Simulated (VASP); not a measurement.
# W in VASP: single point with PBE

Aim: the single point of W with PBE.

Everything below comes from runs of VASP 6.6.1. Logs are shortened: lines on timing, memory, paths and dates and some standing lists are left out, and cuts for length are marked.

### Step 1. The cell of the first run

The cell holds a slab with vacuum, 4 atoms: a = 3.289 Å, b = 3.289 Å, c = 25.899 Å, α = 90.00°, β = 90.00°, γ = 90.00°.

### Step 2. Single point, PBE

INCAR

```
SYSTEM = W
  PREC = Accurate
  ENCUT = 400
  EDIFF = 1E-6
  ISMEAR = 1
  SIGMA = 0.1
  LREAL = .FALSE.
  LASPH = .TRUE.
  NELM = 120
  ALGO = Normal
  ISIF = 2
  LWAVE = .FALSE.
  LCHARG = .FALSE.
  LDIPOL = .TRUE.
  IDIPOL = 3
  DIPOL = 0.5 0.5 0.662
  GGA = PE
  NBANDS = 36
  GGA_COMPAT = .FALSE.
  NELMDL = -8
```

KPOINTS

```
regular mesh
0
G
  10 10 1
  0 0 0
```

POSCAR

```
W
1.0
    3.2891603046      0.0000000000      0.0000000000
    0.0000000000      3.2891603046      0.0000000000
    0.0000000000      0.0000000000     25.8987747953
W
4
Direct
    0.0000000000      0.0000000000      0.5786572162
    0.5000000000      0.5000000000      0.6291736951
    1.0000000000      0.0000000000      0.6957402983
    0.5000000000      0.5000000000      0.7438006899
```

Potentials or basis: VASP PAW PBE potentials, release 64 (W_sv).

Run with:

```sh
$ cat potpaw_PBE.64/W_sv/POTCAR > POTCAR
$ mpirun -np 1 vasp_std > vasp.out
```

OUTCAR:

```text
SYSTEM = W
   PREC = Accurate
   ENCUT = 400
   EDIFF = 1E-6
   ISMEAR = 1
   LREAL = .FALSE.
   LASPH = .TRUE.
   NELM = 120
   ISIF = 2
   GGA = PE
   NELMDL = -8

 ion  position               nearest neighbor table
   1  0.000  0.000  0.579-   2 2.67   2 2.67   2 2.67   2 2.67   3 3.03
   2  0.500  0.500  0.629-   1 2.67   1 2.67   1 2.67   1 2.67   3 2.90   3 2.90   3 2.90   3 2.90
                             4 2.97
   3  0.000  0.000  0.696-   4 2.64   4 2.64   4 2.64   4 2.64   2 2.90   2 2.90   2 2.90   2 2.90
                             1 3.03
   4  0.500  0.500  0.744-   3 2.64   3 2.64   3 2.64   3 2.64   2 2.97

  LATTYP: Found a simple tetragonal cell.
 ALAT       =     3.2891603046
 C/A-ratio  =     7.8739776712

  Lattice vectors:

 A1 = (   3.2891603046,   0.0000000000,   0.0000000000)
 A2 = (   0.0000000000,   3.2891603046,   0.0000000000)
 A3 = (   0.0000000000,   0.0000000000,  25.8987747953)

Analysis of symmetry for initial positions (statically):
=====================================================================
 Subroutine PRICEL returns:
 Original cell was already a primitive cell.

 Routine SETGRP: Setting up the symmetry group for a
 simple tetragonal supercell.

 Subroutine GETGRP returns: Found  8 space group operations
 (whereof  8 operations were pure point group operations)
 out of a pool of 16 trial point group operations.

The static configuration has the point symmetry C_4v.

Analysis of symmetry for dynamics (positions and initial velocities):
=====================================================================
 Subroutine PRICEL returns:
 Original cell was already a primitive cell.

 Routine SETGRP: Setting up the symmetry group for a
 simple tetragonal supercell.

 Subroutine GETGRP returns: Found  8 space group operations
 (whereof  8 operations were pure point group operations)
 out of a pool of 16 trial point group operations.

The dynamic configuration has the point symmetry C_4v.

 Subroutine INISYM returns: Found  8 space group operations
 (whereof  8 operations are pure point group operations),
 and found     1 'primitive' translations

----------------------------------------------------------------------------------------

                                     Primitive cell

  volume of cell :     280.1879

  direct lattice vectors                    reciprocal lattice vectors
[... 92 lines left out ...]
   NFREE  =      0    steps in history (QN), initial steepest desc. (CG)
   ISIF   =      2    stress and relaxation
   ISYM   =      2    0-nonsym 1-usesym 2-fastsym
   POTIM  = 0.5000    time-step for ionic-motion
   TEBEG  =    0.0;   TEEND  =   0.0 temperature during run
   PSTRESS=    0.0 pullay stress
   NELECT =      56.0000    total number of electrons
   NUPDOWN=      -1.0000    fix difference up-down
   EMIN   =  10.00;   EMAX   =-10.00  energy-range for DOS
   EFERMI =   0.00;   METHOD = LEGACY
   ISMEAR =     1;   SIGMA  =   0.10  broadening in eV -4-tet -1-fermi 0-gaus
   EFERMI_NEDOS =   21; number of points for ismear=-14 and -15
   IALGO  =     38    algorithm
   IMIX   =      4    mixing-type and parameters
     AMIX     =   0.40;   BMIX     =  1.00
     AMIX_MAG =   1.60;   BMIX_MAG =  1.00
  volume/ion in A,a.u.               =      70.05       472.70
  Fermi-wavevector in a.u.,A,eV,Ry     =   0.957167  1.808783 12.465233  0.916169
  Thomas-Fermi vector in A             =   2.086161
   LORBIT       =      0    0 simple, 1 ext, 2 COOP (PROOUT), +10 PAW based schemes
   GGA     = PE    functional components
   LHFCALC =     F    Hartree Fock is set to
   AEXX    =    0.0000 exact exchange contribution
   IVDW    =     0    specifies the selected vdW correction
   LEPSILON=     F    determine dielectric tensor
   LRPA    =     F    only Hartree local field effects (RPA)
 non-spin polarized calculation
 Methfessel and Paxton  Order N= 1 SIGMA  =   0.10
  energy-cutoff  :      400.00
  volume of cell :      280.19
 maximum number of plane-waves:      5151
 NGX is ok and might be reduce to    24

 dipolmoment           0.000000      0.000000     -0.004180 electrons x Angstroem

 number of electron      56.0000018 magnetization

 dipolmoment           0.000000      0.000000      0.001640 electrons x Angstroem

 Free energy of the ion-electron system (eV)
  ---------------------------------------------------
  ext. energy  EPLUGINS =         0.00000000
  ---------------------------------------------------
  free energy    TOTEN  =       -46.57807643 eV

  energy without entropy =      -46.57685998  energy(sigma->0) =      -46.57767095

 E-fermi :  -0.5069     XC(G=0):  -4.0422

 val. band max:       -0.5351952672   @ k =   0.2000   0.0000   0.0000
 cond. band min:      -0.4772477674   @ k =   0.2000   0.1000   0.0000
 fundamental gap:      0.0579474998
 Fermi energy:        -0.5068516512

 k-point     1 :       0.0000    0.0000    0.0000
  band No.  band energies     occupation
      1     -74.4962      2.00000
      2     -74.4447      2.00000
      3     -74.2926      2.00000
      4     -74.2476      2.00000
      5     -38.9614      2.00000
      6     -38.9614      2.00000
[... 808 lines left out ...]
     35       2.2696      0.00000
     36       2.3010      0.00000

------------------------ aborting loop because EDIFF is reached ----------------------------------------

 vacuum level on the upper side and lower side of the slab       (xc-potential included)         0.004        -0.023

  FORCE on cell =-STRESS in cart. coord.  units (eV):
  Direction    XX          YY          ZZ          XY          YZ          ZX
  --------------------------------------------------------------------------------------
  -------------------------------------------------------------------------------------
  Total       -6.2070054     -6.2070054     -1.5399012      0.0000000     -0.0000000      0.0000000
  in kB      -35.4930567    -35.4930567     -8.8055026      0.0000000     -0.0000000      0.0000000
  external PRESSURE =     -26.5972054 kB  Pullay stress =       0.0000000 kB

 VOLUME and BASIS-vectors are now :
 -----------------------------------------------------------------------------
  energy-cutoff  :      400.00
  volume of cell :      280.19
      direct lattice vectors                 reciprocal lattice vectors
     3.289160305  0.000000000  0.000000000     0.304028964  0.000000000  0.000000000
     0.000000000  3.289160305  0.000000000     0.000000000  0.304028964  0.000000000
     0.000000000  0.000000000 25.898774795     0.000000000  0.000000000  0.038611865

 POSITION                                       TOTAL-FORCE (eV/Angst)
 -----------------------------------------------------------------------------------
      0.00000      0.00000     14.98651         0.000000     -0.000000      0.927240
      1.64458      1.64458     16.29483         0.000000     -0.000000     -0.813937
      0.00000      0.00000     18.01882         0.000000     -0.000000     -0.047639
      1.64458      1.64458     19.26353         0.000000      0.000000     -0.065665
 -----------------------------------------------------------------------------------
    total drift:                                0.000000     -0.000000      0.000145

  FREE ENERGIE OF THE ION-ELECTRON SYSTEM (eV)
  ---------------------------------------------------
  free  energy   TOTEN  =       -46.5780764343 eV

  energy  without entropy=      -46.5768599786  energy(sigma->0) =      -46.57767095

 vacuum level on the upper side and lower side of the slab         3.543         3.515
```

OSZICAR:

```text
N       E                     dE             d eps       ncg     rms          rms(c)
DAV:   1     0.520325248122E+03    0.52033E+03   -0.32057E+04  1944   0.113E+03
DAV:   2    -0.269024722675E+02   -0.54723E+03   -0.53879E+03  1816   0.376E+02
DAV:   3    -0.494895017170E+02   -0.22587E+02   -0.21880E+02  1772   0.785E+01
[... 21 lines left out ...]
DAV:  25    -0.465780054752E+02   -0.72732E-04   -0.12577E-05  1556   0.215E-02    0.757E-03
DAV:  26    -0.465780440206E+02   -0.38545E-04   -0.26362E-06  1268   0.936E-03    0.482E-03
DAV:  27    -0.465780666146E+02   -0.22594E-04   -0.17064E-06  1216   0.649E-03    0.206E-03
DAV:  28    -0.465780714945E+02   -0.48800E-05   -0.43819E-07  1052   0.415E-03    0.136E-03
DAV:  29    -0.465780759509E+02   -0.44564E-05   -0.37385E-07  1060   0.313E-03    0.127E-03
DAV:  30    -0.465780764343E+02   -0.48342E-06   -0.46438E-08   912   0.172E-03
   1 F= -.46578076E+02 E0= -.46577671E+02  d E =-.121646E-02
```

Run time: 4.3 min. Hardware: 1 thread of Intel Xeon (Emerald Rapids), shared host; peak memory 0.36 GiB.

Results:

| Item | Value |
| --- | --- |
| Free energy | -46.5781 eV |
| Largest force | 0.927 eV/Å |
| Band gap on the k mesh | zero (bands 28 and 29 overlap by 1.24 eV) |

Forces on the atoms (eV/Å):
```
W    0.000  0.000  0.927
W    0.000  0.000 -0.814
W    0.000  0.000 -0.048
W    0.000  0.000 -0.066
```

Caveat: spin-orbit coupling is left out, which moves the levels of the heavy elements.

The gap in the log of VASP goes by the Fermi energy; the results here count the filled bands.